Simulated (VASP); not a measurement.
# Mo (Im-3m) in VASP: notebook, part 2 of 2

VASP 6.6.1. The steps go on from the part before.

**3. Single point, PBE (17.20 Å³/atom)**

This run uses another cell than the first one, of 17.20 Å³/atom.

Input file INCAR:

```
SYSTEM = Mo
ALGO = Normal ; EDIFF = 1E-6
ENCUT = 500 ; GGA = PE
GGA_COMPAT = .False. ; ISIF = 2
ISMEAR = 0 ; LASPH = .True.
LCHARG = .True. ; LELF = .True.
LREAL = .False. ; LVHAR = .True.
LWAVE = .False. ; NBANDS = 13
NELM = 120 ; PREC = Accurate
SIGMA = 0.1
```

Input file KPOINTS:

```
k-points
0
Gamma
  18 18 18
  0 0 0
```

Input file POSCAR:

```
Mo
1.0
   -1.6262349479      1.6262349479      1.6262349479
    1.6262349479     -1.6262349479      1.6262349479
    1.6262349479      1.6262349479     -1.6262349479
Mo
1
Direct
    0.0000000000      0.0000000000      0.0000000000
```

Potentials or basis: VASP PAW PBE potentials, release 64 (Mo_sv).

Launch:

```bash
$ cat potpaw_PBE.64/Mo_sv/POTCAR > POTCAR
$ mpirun -np 1 vasp_std > vasp.out
```

OUTCAR:

```text
SYSTEM = Mo
   EDIFF = 1E-6
   ENCUT = 500
   GGA = PE
   ISIF = 2
   ISMEAR = 0
   LASPH = .True.
   LREAL = .False.
   NELM = 120
   PREC = Accurate

 ion  position               nearest neighbor table
   1  0.000  0.000  0.000-

  LATTYP: Found a body centered cubic cell.
 ALAT       =     3.2524698958

  Lattice vectors:

 A1 = (  -1.6262349479,   1.6262349479,   1.6262349479)
 A2 = (   1.6262349479,  -1.6262349479,   1.6262349479)
 A3 = (   1.6262349479,   1.6262349479,  -1.6262349479)

Analysis of symmetry for initial positions (statically):
=====================================================================
 Subroutine PRICEL returns:
 Original cell was already a primitive cell.

 Routine SETGRP: Setting up the symmetry group for a
 body centered cubic supercell.

 Subroutine GETGRP returns: Found 48 space group operations
 (whereof 48 operations were pure point group operations)
 out of a pool of 48 trial point group operations.

The static configuration has the point symmetry O_h .

Analysis of symmetry for dynamics (positions and initial velocities):
=====================================================================
 Subroutine PRICEL returns:
 Original cell was already a primitive cell.

 Routine SETGRP: Setting up the symmetry group for a
 body centered cubic supercell.

 Subroutine GETGRP returns: Found 48 space group operations
 (whereof 48 operations were pure point group operations)
 out of a pool of 48 trial point group operations.

The dynamic configuration has the point symmetry O_h .

 Subroutine INISYM returns: Found 48 space group operations
 (whereof 48 operations are pure point group operations),
 and found     1 'primitive' translations

----------------------------------------------------------------------------------------

                                     Primitive cell

  volume of cell :      17.2032

  direct lattice vectors                    reciprocal lattice vectors
    -1.626234948  1.626234948  1.626234948     0.000000000  0.307458649  0.307458649
     1.626234948 -1.626234948  1.626234948     0.307458649  0.000000000  0.307458649
     1.626234948  1.626234948 -1.626234948     0.307458649  0.307458649  0.000000000

  length of vectors
     2.816721555  2.816721555  2.816721555     0.434812191  0.434812191  0.434812191

  position of ions in fractional coordinates (direct lattice)
     0.000000000  0.000000000  0.000000000

  ion indices of the primitive-cell ions
   primitive index   ion index
                 1           1

----------------------------------------------------------------------------------------

 KPOINTS: k-points

Automatic generation of k-mesh.
 Grid dimensions read from file:
 generate k-points for:   18   18   18

 Generating k-lattice:

  Cartesian coordinates                     Fractional coordinates (reciprocal lattice)
     0.000000000  0.017081036  0.017081036     0.055555556  0.000000000  0.000000000
     0.017081036  0.000000000  0.017081036     0.000000000  0.055555556  0.000000000
     0.017081036  0.017081036  0.000000000     0.000000000  0.000000000  0.055555556

  Length of vectors
     0.024156233  0.024156233  0.024156233

  Shift w.r.t. Gamma in fractional coordinates (k-lattice)
     0.000000000  0.000000000  0.000000000

 Subroutine IBZKPT returns following result:
 ===========================================

 Found    195 irreducible k-points:

 Following reciprocal coordinates:
            Coordinates               Weight
  0.000000  0.000000  0.000000      1.000000
  0.055556  0.000000  0.000000     12.000000
  0.111111  0.000000  0.000000     12.000000
  0.166667  0.000000  0.000000     12.000000
  0.222222  0.000000  0.000000     12.000000
  0.277778  0.000000  0.000000     12.000000
[... 16 lines left out ...]
  0.333333  0.111111  0.000000     48.000000
  0.388889  0.111111  0.000000     48.000000
 [... further k-points ...]
   k-points           NKPTS =    195   k-points in BZ     NKDIM =    195   number of bands    NBANDS=     13
   number of dos      NEDOS =    301   number of ions     NIONS =      1
   total plane-waves  NPLWV =  13824
   dimension x,y,z NGX =    24 NGY =   24 NGZ =   24
   dimension x,y,z NGXF=    48 NGYF=   48 NGZF=   48
   ions per type =               1
   NGX,Y,Z   is equivalent  to a cutoff of  14.17, 14.17, 14.17 a.u.
   NGXF,Y,Z  is equivalent  to a cutoff of  28.33, 28.33, 28.33 a.u.
 SYSTEM =  Mo
   PREC   = accura    normal or accurate (medium, high low for compatibility)
   ISTART =      0    job   : 0-new  1-cont  2-samecut
   ICHARG =      2    charge: 1-file 2-atom 10-const
   ISPIN  =      1    spin polarized calculation?
   LNONCOLLINEAR =      F non collinear calculations
   LSORBIT =      F    spin-orbit coupling
   LASPH  =      T    aspherical Exc in radial PAW
   ENCUT  =  500.0 eV  36.75 Ry    6.06 a.u.   5.14  5.14  5.14*2*pi/ulx,y,z
   NELM   =    120;   NELMIN=  2; NELMDL= -5     # of ELM steps
   EDIFF  = 0.1E-05   stopping-criterion for ELM
   LREAL  =      F    real-space projection
   EDIFFG = 0.1E-04   stopping-criterion for IOM
   NSW    =      0    number of steps for IOM
   IBRION =     -1    ionic relax: 0-MD 1-quasi-New 2-CG
   NFREE  =      0    steps in history (QN), initial steepest desc. (CG)
   ISIF   =      2    stress and relaxation
   ISYM   =      2    0-nonsym 1-usesym 2-fastsym
   POTIM  = 0.5000    time-step for ionic-motion
   TEBEG  =    0.0;   TEEND  =   0.0 temperature during run
   PSTRESS=    0.0 pullay stress
   NELECT =      14.0000    total number of electrons
   NUPDOWN=      -1.0000    fix difference up-down
   EMIN   =  10.00;   EMAX   =-10.00  energy-range for DOS
   EFERMI =   0.00;   METHOD = LEGACY
   ISMEAR =     0;   SIGMA  =   0.10  broadening in eV -4-tet -1-fermi 0-gaus
   EFERMI_NEDOS =   21; number of points for ismear=-14 and -15
   IALGO  =     38    algorithm
   IMIX   =      4    mixing-type and parameters
     AMIX     =   0.40;   BMIX     =  1.00
     AMIX_MAG =   1.60;   BMIX_MAG =  1.00
  volume/ion in A,a.u.               =      17.20       116.09
  Fermi-wavevector in a.u.,A,eV,Ry     =   1.528437  2.888327 31.784840  2.336120
  Thomas-Fermi vector in A             =   2.636196
   LORBIT       =      0    0 simple, 1 ext, 2 COOP (PROOUT), +10 PAW based schemes
   GGA     = PE    functional components
   LHFCALC =     F    Hartree Fock is set to
   AEXX    =    0.0000 exact exchange contribution
   IVDW    =     0    specifies the selected vdW correction
   LEPSILON=     F    determine dielectric tensor
   LRPA    =     F    only Hartree local field effects (RPA)
 non-spin polarized calculation
 Gauss-broadening in eV      SIGMA  =   0.10
  energy-cutoff  :      500.00
  volume of cell :       17.20
 maximum number of plane-waves:       466
 NGX is ok and might be reduce to    24

 number of electron      13.9999999 magnetization

 Free energy of the ion-electron system (eV)
  ---------------------------------------------------
  ext. energy  EPLUGINS =         0.00000000
  ---------------------------------------------------
  free energy    TOTEN  =       -10.85054839 eV

  energy without entropy =      -10.84718517  energy(sigma->0) =      -10.84886678

 E-fermi :  11.1131     XC(G=0): -12.8581

 val. band max:       11.0881220427   @ k =   0.3889   0.1111   0.0556
 cond. band min:      11.1302584402   @ k =  -0.1667   0.1667   0.1111
 fundamental gap:      0.0421363975
 Fermi energy:        11.1131345016

 k-point     1 :       0.0000    0.0000    0.0000
  band No.  band energies     occupation
      1     -50.1795      2.00000
      2     -23.6349      2.00000
      3     -23.6349      2.00000
      4     -23.6349      2.00000
      5       4.2143      2.00000
      6       9.9153      2.00000
      7       9.9153      2.00000
      8       9.9153      2.00000
      9      12.5996      0.00000
     10      12.5996      0.00000
     11      25.7766      0.00000
     12      25.7766      0.00000
     13      25.7766      0.00000
[... 353 lines left out ...]
 k-point    24 :       0.3889    0.1111    0.0000
  band No.  band energies     occupation
      1     -50.0010      2.00000
      2     -24.5994      2.00000
      3     -23.9955      2.00000
      4     -23.6853      2.00000
      5       6.6984      2.00000
      6       8.2655      2.00000
      7      11.0136      1.84058
      8      12.4826      0.00000
      9      13.4497      0.00000
     10      15.8246      0.00000
     11      21.5508      0.00000
     12      23.4734      0.00000
     13      26.8849      0.00000

 [... further k-points ...]

------------------------ aborting loop because EDIFF is reached ----------------------------------------

  FORCE on cell =-STRESS in cart. coord.  units (eV):
  Direction    XX          YY          ZZ          XY          YZ          ZX
  --------------------------------------------------------------------------------------
  -------------------------------------------------------------------------------------
  Total       -1.9515565     -1.9515565     -1.9515565      0.0000000      0.0000000     -0.0000000
  in kB     -181.7531086   -181.7531086   -181.7531086      0.0000000      0.0000000     -0.0000000
  external PRESSURE =    -181.7531086 kB  Pullay stress =       0.0000000 kB

 VOLUME and BASIS-vectors are now :
 -----------------------------------------------------------------------------
  energy-cutoff  :      500.00
  volume of cell :       17.20
      direct lattice vectors                 reciprocal lattice vectors
    -1.626234948  1.626234948  1.626234948     0.000000000  0.307458649  0.307458649
     1.626234948 -1.626234948  1.626234948     0.307458649  0.000000000  0.307458649
     1.626234948  1.626234948 -1.626234948     0.307458649  0.307458649  0.000000000

 POSITION                                       TOTAL-FORCE (eV/Angst)
 -----------------------------------------------------------------------------------
      0.00000      0.00000      0.00000         0.000000      0.000000      0.000000
 -----------------------------------------------------------------------------------
    total drift:                                0.000000      0.000000     -0.000000

  FREE ENERGIE OF THE ION-ELECTRON SYSTEM (eV)
  ---------------------------------------------------
  free  energy   TOTEN  =       -10.8505483929 eV

  energy  without entropy=      -10.8471851693  energy(sigma->0) =      -10.84886678
```

OSZICAR:

```text
N       E                     dE             d eps       ncg     rms          rms(c)
DAV:   1     0.886123253956E+02    0.88612E+02   -0.78728E+03  5107   0.106E+03
DAV:   2    -0.104467799246E+02   -0.99059E+02   -0.95430E+02  5930   0.302E+02
DAV:   3    -0.115936491815E+02   -0.11469E+01   -0.11422E+01  5630   0.322E+01
DAV:   4    -0.115964865739E+02   -0.28374E-02   -0.28373E-02  5705   0.192E+00
DAV:   5    -0.115965056068E+02   -0.19033E-04   -0.19034E-04  5720   0.142E-01    0.118E+01
DAV:   6    -0.109310683632E+02    0.66544E+00   -0.87553E-01  5185   0.111E+01    0.274E+00
DAV:   7    -0.108540567846E+02    0.77012E-01   -0.14055E-01  5655   0.422E+00    0.113E+00
DAV:   8    -0.108504684844E+02    0.35883E-02   -0.46544E-03  5250   0.866E-01    0.215E-01
DAV:   9    -0.108505356872E+02   -0.67203E-04   -0.17368E-04  5855   0.163E-01    0.701E-02
DAV:  10    -0.108505483807E+02   -0.12694E-04   -0.15825E-05  5255   0.446E-02    0.651E-03
DAV:  11    -0.108505483929E+02   -0.12240E-07   -0.20199E-07  3185   0.460E-03
   1 F= -.10850548E+02 E0= -.10848867E+02  d E =-.336322E-02
```

stdout:

```text
POSCAR found type information on POSCAR Mo
 POSCAR found :  1 types and       1 ions
 scaLAPACK will be used
 LDA part: xc-table for (Slater+PW92), standard interpolation
 POSCAR, INCAR and KPOINTS ok, starting setup
 FFT: planning ... GRIDC
 FFT: planning ... GRID_SOFT
 FFT: planning ... GRID
 WAVECAR not read
 entering main loop
```

It took 22 s on 1 thread of Intel Xeon 8481C, shared host; peak memory 0.17 GiB.

Results:

- Free energy: -10.8505 eV
- Pressure: -18.2 GPa
- Band gap on the k mesh: zero (bands 7 and 8 overlap by 4.65 eV)

Caveat: the cell stands under tension.

The gap in the log of VASP goes by the Fermi energy; the results here count the filled bands.